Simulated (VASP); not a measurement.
# NiS (P6_3/mmc) in VASP: a series of runs

Runs on NiS. Level: LDA. Tasks: single point.

Everything below comes from runs of VASP 6.6.1. Logs are shortened: lines on timing, memory, paths and dates and some standing lists are left out, and cuts for length are marked.

## 1. The cell of the first run

Symmetry: P6_3/mmc, No. 194, hexagonal system. The conventional cell has a = 3.425 Å, b = 3.425 Å, c = 5.340 Å, α = 90.00°, β = 90.00°, γ = 120.00°. Ni (site symmetry -3m) has 6 S at 2.39 Å and 2 Ni at 2.67 Å within 3.2 Å. Within 3.5 Å of S (site symmetry -6m2) lie 6 Ni at 2.39 Å and 12 S at 3.32 to 3.43 Å.

## 2. Single point, LDA

The input, INCAR:

```
ALGO = Normal
EDIFF = 1E-6
ENCUT = 520
GGA = CA
ISIF = 2
ISMEAR = -1
LASPH = True
LCHARG = False
LREAL = False
LWAVE = False
NBANDS = 24
NELM = 60
PREC = Accurate
SIGMA = 0.05
```

The input, KPOINTS:

```
k-points
0
Gamma
  11 11 7
```

The input, POSCAR:

```
NiS
1.0
    3.4250000000      0.0000000000      0.0000000000
   -1.7125000000      2.9661370080      0.0000000000
    0.0000000000      0.0000000000      5.3400000000
Ni S
2 2
Direct
    0.0000000000      0.0000000000      0.0000000000
    0.0000000000      0.0000000000      0.5000000000
    0.3333333333      0.6666666667      0.2500000000
    0.6666666667      0.3333333333      0.7500000000
```

Potentials or basis: VASP PAW LDA potentials, release 64 (Ni, S).

Command:

```console
$ cat potpaw_LDA.64/Ni/POTCAR potpaw_LDA.64/S/POTCAR > POTCAR
$ mpirun -np 1 vasp_std > vasp.out
```

OUTCAR:

```text
EDIFF = 1E-6
   ENCUT = 520
   GGA = CA
   ISIF = 2
   ISMEAR = -1
   LASPH = True
   LREAL = False
   NELM = 60
   PREC = Accurate

 ion  position               nearest neighbor table
   1  0.000  0.000  0.000-   3 2.39   4 2.39   4 2.39   3 2.39   4 2.39   3 2.39   2 2.67   2 2.67

   2  0.000  0.000  0.500-   3 2.39   4 2.39   4 2.39   3 2.39   4 2.39   3 2.39   1 2.67   1 2.67

   3  0.333  0.667  0.250-   1 2.39   2 2.39   1 2.39   2 2.39   1 2.39   2 2.39
   4  0.667  0.333  0.750-   1 2.39   2 2.39   1 2.39   2 2.39   1 2.39   2 2.39

  LATTYP: Found a hexagonal cell.
 ALAT       =     3.4250000000
 C/A-ratio  =     1.5591240876

  Lattice vectors:

 A1 = (   3.4250000000,   0.0000000000,   0.0000000000)
 A2 = (  -1.7125000000,   2.9661370080,   0.0000000000)
 A3 = (   0.0000000000,   0.0000000000,   5.3400000000)

Analysis of symmetry for initial positions (statically):
=====================================================================
 Subroutine PRICEL returns:
 Original cell was already a primitive cell.

 Routine SETGRP: Setting up the symmetry group for a
 hexagonal supercell.

 Subroutine GETGRP returns: Found 24 space group operations
 (whereof 12 operations were pure point group operations)
 out of a pool of 24 trial point group operations.

The static configuration has the point symmetry D_3d.
 The point group associated with its full space group is D_6h.

Analysis of symmetry for dynamics (positions and initial velocities):
=====================================================================
 Subroutine PRICEL returns:
 Original cell was already a primitive cell.

 Routine SETGRP: Setting up the symmetry group for a
 hexagonal supercell.

 Subroutine GETGRP returns: Found 24 space group operations
 (whereof 12 operations were pure point group operations)
 out of a pool of 24 trial point group operations.

The dynamic configuration has the point symmetry D_3d.
 The point group associated with its full space group is D_6h.

 Subroutine INISYM returns: Found 24 space group operations
 (whereof 12 operations are pure point group operations),
 and found     1 'primitive' translations

[... 85 lines left out ...]
   ions per type =               2   2
   NGX,Y,Z   is equivalent  to a cutoff of  13.59, 13.59, 12.45 a.u.
   NGXF,Y,Z  is equivalent  to a cutoff of  27.18, 27.18, 24.91 a.u.
 SYSTEM =  unknown system
   PREC   = accura    normal or accurate (medium, high low for compatibility)
   ISTART =      0    job   : 0-new  1-cont  2-samecut
   ICHARG =      2    charge: 1-file 2-atom 10-const
   ISPIN  =      1    spin polarized calculation?
   LNONCOLLINEAR =      F non collinear calculations
   LSORBIT =      F    spin-orbit coupling
   LASPH  =      T    aspherical Exc in radial PAW
   ENCUT  =  520.0 eV  38.22 Ry    6.18 a.u.   6.37  6.37  9.93*2*pi/ulx,y,z
   NELM   =     60;   NELMIN=  2; NELMDL= -5     # of ELM steps
   EDIFF  = 0.1E-05   stopping-criterion for ELM
   LREAL  =      F    real-space projection
[... 7 lines left out ...]
   TEBEG  =    0.0;   TEEND  =   0.0 temperature during run
   PSTRESS=    0.0 pullay stress
   NELECT =      32.0000    total number of electrons
   NUPDOWN=      -1.0000    fix difference up-down
   EMIN   =  10.00;   EMAX   =-10.00  energy-range for DOS
   EFERMI =   0.00;   METHOD = LEGACY
   ISMEAR =    -1;   SIGMA  =   0.05  broadening in eV -4-tet -1-fermi 0-gaus
   EFERMI_NEDOS =   21; number of points for ismear=-14 and -15
   IALGO  =     38    algorithm
   IMIX   =      4    mixing-type and parameters
     AMIX     =   0.40;   BMIX     =  1.00
     AMIX_MAG =   1.60;   BMIX_MAG =  1.00
  volume/ion in A,a.u.               =      13.56        91.52
  Fermi-wavevector in a.u.,A,eV,Ry     =   1.372968  2.594534 25.647549  1.885042
  Thomas-Fermi vector in A             =   2.498527
   LORBIT       =      0    0 simple, 1 ext, 2 COOP (PROOUT), +10 PAW based schemes
   GGA     = CA    functional components
   LHFCALC =     F    Hartree Fock is set to
   AEXX    =    0.0000 exact exchange contribution
   IVDW    =     0    specifies the selected vdW correction
   LEPSILON=     F    determine dielectric tensor
   LRPA    =     F    only Hartree local field effects (RPA)
 non-spin polarized calculation
  energy-cutoff  :      520.00
  volume of cell :       54.25
 maximum number of plane-waves:      1478
 NGX is ok and might be reduce to    28
   NGX = 13   NGY = 13   NGZ = 19

 number of electron      31.9999985 magnetization

 Free energy of the ion-electron system (eV)
  ---------------------------------------------------
  ext. energy  EPLUGINS =         0.00000000
  ---------------------------------------------------
  free energy    TOTEN  =       -23.98203866 eV

  energy without entropy =      -23.95942595  energy(sigma->0) =      -23.97073231

 E-fermi :   8.3211     XC(G=0): -12.0423

 val. band max:        8.3173570562   @ k =   0.2727   0.2727   0.1429
 cond. band min:       8.3292244650   @ k =   0.2727   0.2727   0.0000
 fundamental gap:      0.0118674088
 Fermi energy:         8.3210720420

 k-point     1 :       0.0000    0.0000    0.0000
  band No.  band energies     occupation
      1      -7.2987      2.00000
      2      -5.0162      2.00000
      3       0.6401      2.00000
      4       3.6217      2.00000
      5       3.6217      2.00000
      6       5.2148      2.00000
[... 637 lines left out ...]
     23      16.2543      0.00000
     24      16.8038      0.00000

 [... further k-points ...]

------------------------ aborting loop because EDIFF is reached ----------------------------------------

  FORCE on cell =-STRESS in cart. coord.  units (eV):
  Direction    XX          YY          ZZ          XY          YZ          ZX
  --------------------------------------------------------------------------------------
  -------------------------------------------------------------------------------------
  Total       -3.5889995     -3.5889995     -5.3648634      0.0000000      0.0000000      0.0000000
  in kB     -105.9963573   -105.9963573   -158.4441505      0.0000000      0.0000000      0.0000000
  external PRESSURE =    -123.4789550 kB  Pullay stress =       0.0000000 kB

 VOLUME and BASIS-vectors are now :
 -----------------------------------------------------------------------------
  energy-cutoff  :      520.00
  volume of cell :       54.25
      direct lattice vectors                 reciprocal lattice vectors
     3.425000000  0.000000000  0.000000000     0.291970803  0.168569422  0.000000000
    -1.712500000  2.966137008  0.000000000     0.000000000  0.337138843  0.000000000
     0.000000000  0.000000000  5.340000000     0.000000000  0.000000000  0.187265918

 POSITION                                       TOTAL-FORCE (eV/Angst)
 -----------------------------------------------------------------------------------
      0.00000      0.00000      0.00000         0.000000      0.000000     -0.000000
      0.00000      0.00000      2.67000         0.000000      0.000000     -0.000000
     -0.00000      1.97742      1.33500        -0.000000      0.000000     -0.000000
      1.71250      0.98871      4.00500         0.000000      0.000000      0.000000
 -----------------------------------------------------------------------------------
    total drift:                               -0.000000     -0.000000     -0.000000

  FREE ENERGIE OF THE ION-ELECTRON SYSTEM (eV)
  ---------------------------------------------------
  free  energy   TOTEN  =       -23.9820386632 eV

  energy  without entropy=      -23.9594259503  energy(sigma->0) =      -23.97073231
```

stdout:

```text
POSCAR found type information on POSCAR NiS
 POSCAR found :  2 types and       4 ions
 scaLAPACK will be used
 LDA part: xc-table for (Slater(with rela. corr.)+CA(PZ))
 , standard interpolation
 POSCAR, INCAR and KPOINTS ok, starting setup
 FFT: planning ... GRIDC
 FFT: planning ... GRID_SOFT
 FFT: planning ... GRID
 WAVECAR not read
 entering main loop
```

Run time: 41 s. Hardware: 1 thread of Intel Xeon 6975P-C (Granite Rapids), shared host; peak memory 0.19 GiB.

Results:

| Property | Result |
| --- | --- |
| Free energy | -23.9820 eV |
| Pressure | -12.3 GPa |
| Band gap on the k mesh | zero (bands 16 and 17 overlap by 0.56 eV) |

Stress tensor (GPa, compression positive):
```
-10.60   0.00   0.00
  0.00 -10.60   0.00
  0.00   0.00 -15.84
```

Caveat: the cell stands under tension; the run has no spin polarisation. Spin polarisation is off, so any magnetic state and its effect on volume and gap are missing.

## 3. Single point, LDA, collinear spin, zero start

The input, INCAR:

```
PREC = Accurate ; ENCUT = 520
EDIFF = 1E-6 ; ISMEAR = -1
SIGMA = 0.05 ; LREAL = False
LASPH = True ; NELM = 150
ALGO = Normal ; ISIF = 2
LWAVE = False ; LCHARG = True
ISPIN = 2 ; MAGMOM = 0 0 0 0
LORBIT = 11 ; NUPDOWN = 0.0
LMAXMIX = 4 ; GGA = CA
LELF = True ; LVHAR = True
NBANDS = 28
```

The input, KPOINTS:

```
regular mesh
0
Gamma
  11 11 7
```

POSCAR is that of step 2.

Potentials or basis: VASP PAW LDA potentials, release 64 (Ni, S).

Command:

```console
$ cat potpaw_LDA.64/Ni/POTCAR potpaw_LDA.64/S/POTCAR > POTCAR
$ mpirun -np 1 vasp_std > vasp.out
```

It took 90 s on 1 thread of Intel Xeon 6975P-C (Granite Rapids), shared host; peak memory 0.24 GiB.

It converged, with:

```
Free energy                                           : -23.9820 eV
Pressure                                              : -12.5 GPa
Net moment                                            : 0.00 μB per cell
Valence electrons inside the program's atomic spheres : Ni 9.27; S 3.62
```

Stress tensor (GPa, compression positive):
```
-10.72   0.00   0.00
  0.00 -10.72   0.00
  0.00   0.00 -15.95
```

Caveat: the cell stands under tension; the total moment is fixed, so each spin has its own Fermi level.

(Continued in part 2 of 2.)
